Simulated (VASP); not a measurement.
# Si (Fd-3m) in VASP: further runs, part 2 of 2

VASP 6.6.1. Earlier steps stand in the parts before.

## Step 5: Single point, PBE (18.62 Å³/atom)

This run uses another cell than the first one, of 18.62 Å³/atom.

Contents of INCAR:

```
SYSTEM = Si
  PREC = Accurate
  ENCUT = 500
  EDIFF = 1E-6
  ISMEAR = 0
  SIGMA = 0.02
  LREAL = .FALSE.
  LASPH = .TRUE.
  NELM = 120
  ALGO = Normal
  ISIF = 2
  LWAVE = .FALSE.
  LCHARG = .FALSE.
  GGA = PE
  NBANDS = 11
  GGA_COMPAT = .FALSE.
```

Contents of KPOINTS:

```
Automatic mesh
0
G
  10 10 10
  0 0 0
```

Contents of POSCAR:

```
Si
1.0
    0.0000000000      2.6504621550      2.6504621550
    2.6504621550      0.0000000000      2.6504621550
    2.6504621550      2.6504621550      0.0000000000
Si
2
Direct
    0.7500000000      0.7500000000      0.7500000000
    0.5000000000      0.5000000000      0.5000000000
```

Potentials or basis: VASP PAW PBE potentials, release 64 (Si).

Launch:

```bash
$ cat potpaw_PBE.64/Si/POTCAR > POTCAR
$ mpirun -np 1 vasp_std > vasp.out
```

OUTCAR:

```text
SYSTEM = Si
   PREC = Accurate
   ENCUT = 500
   EDIFF = 1E-6
   ISMEAR = 0
   LREAL = .FALSE.
   LASPH = .TRUE.
   NELM = 120
   ISIF = 2
   GGA = PE

 ion  position               nearest neighbor table
   1  0.750  0.750  0.750-   2 2.30   2 2.30   2 2.30   2 2.30
   2  0.500  0.500  0.500-   1 2.30   1 2.30   1 2.30   1 2.30

  LATTYP: Found a face centered cubic cell.
 ALAT       =     5.3009243100

  Lattice vectors:

 A1 = (   0.0000000000,   2.6504621550,   2.6504621550)
 A2 = (   2.6504621550,   0.0000000000,   2.6504621550)
 A3 = (   2.6504621550,   2.6504621550,   0.0000000000)

Analysis of symmetry for initial positions (statically):
=====================================================================
 Subroutine PRICEL returns:
 Original cell was already a primitive cell.

 Routine SETGRP: Setting up the symmetry group for a
 face centered cubic supercell.

 Subroutine GETGRP returns: Found 48 space group operations
 (whereof 24 operations were pure point group operations)
 out of a pool of 48 trial point group operations.

The static configuration has the point symmetry T_d .
 The point group associated with its full space group is O_h .

Analysis of symmetry for dynamics (positions and initial velocities):
=====================================================================
 Subroutine PRICEL returns:
 Original cell was already a primitive cell.

 Routine SETGRP: Setting up the symmetry group for a
 face centered cubic supercell.

 Subroutine GETGRP returns: Found 48 space group operations
 (whereof 24 operations were pure point group operations)
 out of a pool of 48 trial point group operations.

The dynamic configuration has the point symmetry T_d .
 The point group associated with its full space group is O_h .

 Subroutine INISYM returns: Found 48 space group operations
 (whereof 24 operations are pure point group operations),
 and found     1 'primitive' translations

----------------------------------------------------------------------------------------

                                     Primitive cell

  volume of cell :      37.2387

  direct lattice vectors                    reciprocal lattice vectors
     0.000000000  2.650462155  2.650462155    -0.188646346  0.188646346  0.188646346
     2.650462155  0.000000000  2.650462155     0.188646346 -0.188646346  0.188646346
     2.650462155  2.650462155  0.000000000     0.188646346  0.188646346 -0.188646346

  length of vectors
     3.748319526  3.748319526  3.748319526     0.326745055  0.326745055  0.326745055

  position of ions in fractional coordinates (direct lattice)
     0.750000000  0.750000000  0.750000000
     0.500000000  0.500000000  0.500000000

  ion indices of the primitive-cell ions
   primitive index   ion index
                 1           1
                 2           2

----------------------------------------------------------------------------------------

 KPOINTS: Automatic mesh

Automatic generation of k-mesh.
 Grid dimensions read from file:
 generate k-points for:   10   10   10

 Generating k-lattice:

  Cartesian coordinates                     Fractional coordinates (reciprocal lattice)
[... 22 lines left out ...]
  0.500000  0.000000  0.000000      4.000000
[... 16 lines left out ...]
  0.300000  0.300000  0.000000      6.000000
  0.400000  0.300000  0.000000     24.000000
 [... further k-points ...]
   k-points           NKPTS =     47   k-points in BZ     NKDIM =     47   number of bands    NBANDS=     11
   number of dos      NEDOS =    301   number of ions     NIONS =      2
   total plane-waves  NPLWV =  21952
   dimension x,y,z NGX =    28 NGY =   28 NGZ =   28
   dimension x,y,z NGXF=    56 NGYF=   56 NGZF=   56
   ions per type =               2
   NGX,Y,Z   is equivalent  to a cutoff of  12.42, 12.42, 12.42 a.u.
   NGXF,Y,Z  is equivalent  to a cutoff of  24.84, 24.84, 24.84 a.u.
 SYSTEM =  Si
   PREC   = accura    normal or accurate (medium, high low for compatibility)
   ISTART =      0    job   : 0-new  1-cont  2-samecut
   ICHARG =      2    charge: 1-file 2-atom 10-const
   ISPIN  =      1    spin polarized calculation?
   LNONCOLLINEAR =      F non collinear calculations
   LSORBIT =      F    spin-orbit coupling
   LASPH  =      T    aspherical Exc in radial PAW
   ENCUT  =  500.0 eV  36.75 Ry    6.06 a.u.   6.83  6.83  6.83*2*pi/ulx,y,z
   NELM   =    120;   NELMIN=  2; NELMDL= -5     # of ELM steps
   EDIFF  = 0.1E-05   stopping-criterion for ELM
   LREAL  =      F    real-space projection
   EDIFFG = 0.1E-04   stopping-criterion for IOM
   NSW    =      0    number of steps for IOM
   IBRION =     -1    ionic relax: 0-MD 1-quasi-New 2-CG
   NFREE  =      0    steps in history (QN), initial steepest desc. (CG)
   ISIF   =      2    stress and relaxation
   ISYM   =      2    0-nonsym 1-usesym 2-fastsym
   POTIM  = 0.5000    time-step for ionic-motion
   TEBEG  =    0.0;   TEEND  =   0.0 temperature during run
   PSTRESS=    0.0 pullay stress
   NELECT =       8.0000    total number of electrons
   NUPDOWN=      -1.0000    fix difference up-down
   EMIN   =  10.00;   EMAX   =-10.00  energy-range for DOS
   EFERMI =   0.00;   METHOD = LEGACY
   ISMEAR =     0;   SIGMA  =   0.02  broadening in eV -4-tet -1-fermi 0-gaus
   EFERMI_NEDOS =   21; number of points for ismear=-14 and -15
   IALGO  =     38    algorithm
   IMIX   =      4    mixing-type and parameters
     AMIX     =   0.40;   BMIX     =  1.00
     AMIX_MAG =   1.60;   BMIX_MAG =  1.00
  volume/ion in A,a.u.               =      18.62       125.65
  Fermi-wavevector in a.u.,A,eV,Ry     =   0.980483  1.852843 13.079908  0.961346
  Thomas-Fermi vector in A             =   2.111416
   LORBIT       =      0    0 simple, 1 ext, 2 COOP (PROOUT), +10 PAW based schemes
   GGA     = PE    functional components
   LHFCALC =     F    Hartree Fock is set to
   AEXX    =    0.0000 exact exchange contribution
   IVDW    =     0    specifies the selected vdW correction
   LEPSILON=     F    determine dielectric tensor
   LRPA    =     F    only Hartree local field effects (RPA)
 non-spin polarized calculation
 Gauss-broadening in eV      SIGMA  =   0.02
  energy-cutoff  :      500.00
  volume of cell :       37.24
 maximum number of plane-waves:       960
   NGX = 13   NGY = 13   NGZ = 13

 number of electron       8.0000000 magnetization

 Free energy of the ion-electron system (eV)
  ---------------------------------------------------
  ext. energy  EPLUGINS =         0.00000000
  ---------------------------------------------------
  free energy    TOTEN  =       -10.74264599 eV

  energy without entropy =      -10.74264599  energy(sigma->0) =      -10.74264599

 E-fermi :   6.7320     XC(G=0):  -9.6960

 val. band max:        6.5849725956   @ k =   0.0000   0.0000   0.0000
 cond. band min:       7.0310300278   @ k =   0.4000   0.4000   0.0000
 fundamental gap:      0.4460574323
 Fermi energy:         6.7319760054

 k-point     1 :       0.0000    0.0000    0.0000
  band No.  band energies     occupation
      1      -5.8880      2.00000
      2       6.5850      2.00000
      3       6.5850      2.00000
      4       6.5850      2.00000
      5       9.1768      0.00000
      6       9.1768      0.00000
      7       9.1768      0.00000
      8      10.8168      0.00000
      9      14.3372      0.00000
     10      14.3372      0.00000
     11      14.8409      0.00000
[... 309 lines left out ...]
 k-point    24 :       0.4000    0.3000    0.0000
  band No.  band energies     occupation
      1      -3.5842      2.00000
      2       1.0712      2.00000
      3       3.5179      2.00000
      4       3.9827      2.00000
      5       7.5364      0.00000
      6       8.7419      0.00000
      7      13.8980      0.00000
      8      13.9151      0.00000
      9      17.2720      0.00000
     10      18.2265      0.00000
     11      19.2417      0.00000

 [... further k-points ...]

------------------------ aborting loop because EDIFF is reached ----------------------------------------

  FORCE on cell =-STRESS in cart. coord.  units (eV):
  Direction    XX          YY          ZZ          XY          YZ          ZX
  --------------------------------------------------------------------------------------
  -------------------------------------------------------------------------------------
  Total        2.3571227      2.3571227      2.3571227      0.0000000      0.0000000      0.0000000
  in kB      101.4140113    101.4140113    101.4140113      0.0000000      0.0000000      0.0000000
  external PRESSURE =     101.4140113 kB  Pullay stress =       0.0000000 kB

 VOLUME and BASIS-vectors are now :
 -----------------------------------------------------------------------------
  energy-cutoff  :      500.00
  volume of cell :       37.24
      direct lattice vectors                 reciprocal lattice vectors
     0.000000000  2.650462155  2.650462155    -0.188646346  0.188646346  0.188646346
     2.650462155  0.000000000  2.650462155     0.188646346 -0.188646346  0.188646346
     2.650462155  2.650462155  0.000000000     0.188646346  0.188646346 -0.188646346

 POSITION                                       TOTAL-FORCE (eV/Angst)
 -----------------------------------------------------------------------------------
      3.97569      3.97569      3.97569         0.000000      0.000000      0.000000
      2.65046      2.65046      2.65046        -0.000000     -0.000000     -0.000000
 -----------------------------------------------------------------------------------
    total drift:                               -0.000000      0.000000     -0.000000

  FREE ENERGIE OF THE ION-ELECTRON SYSTEM (eV)
  ---------------------------------------------------
  free  energy   TOTEN  =       -10.7426459922 eV

  energy  without entropy=      -10.7426459922  energy(sigma->0) =      -10.74264599
```

stdout:

```text
POSCAR found type information on POSCAR Si
 POSCAR found :  1 types and       2 ions
 scaLAPACK will be used
 LDA part: xc-table for (Slater+PW92), standard interpolation
 POSCAR, INCAR and KPOINTS ok, starting setup
 FFT: planning ... GRIDC
 FFT: planning ... GRID_SOFT
 FFT: planning ... GRID
 WAVECAR not read
 entering main loop
```

Run time: 25 s. Hardware: 1 thread of Intel Xeon 8481C, shared host; peak memory 0.15 GiB.

Results:

```yaml
Free_energy: -10.7426 eV
Pressure: 10.1 GPa
Band_gap_on_the_k_mesh: 0.45 eV (least direct gap 2.59 eV)
```

Caveat: the cell stands under pressure. A k mesh can miss the band edges.

## Step 6: The runs side by side

| cell | k mesh | gap on the mesh (eV) | pressure (GPa) |
| --- | --- | --- | --- |
| a = 3.868 Å, angles 60.0°, 2 atoms | 10 × 10 × 10 | 0.62 | -0.1 |
| a = 3.981 Å, angles 60.0°, 2 atoms | 10 × 10 × 10 | 0.75 | -6.4 |
| a = 3.868 Å, angles 60.0°, 2 atoms | 8 × 8 × 8 | 0.65 | -0.1 |
| a = 3.748 Å, angles 60.0°, 2 atoms | 10 × 10 × 10 | 0.45 | 10.1 |

Alike in all rows: task single point; level PBE; potentials or basis VASP PAW PBE potentials, release 64 (Si); no spin polarisation; cutoff (eV) 500; smearing gaussian 0.02 eV.

Caveats: the cell stands under tension (at least some runs); the cell stands under pressure (at least some runs).

Absolute energies hang on the potentials; compare differences alone.
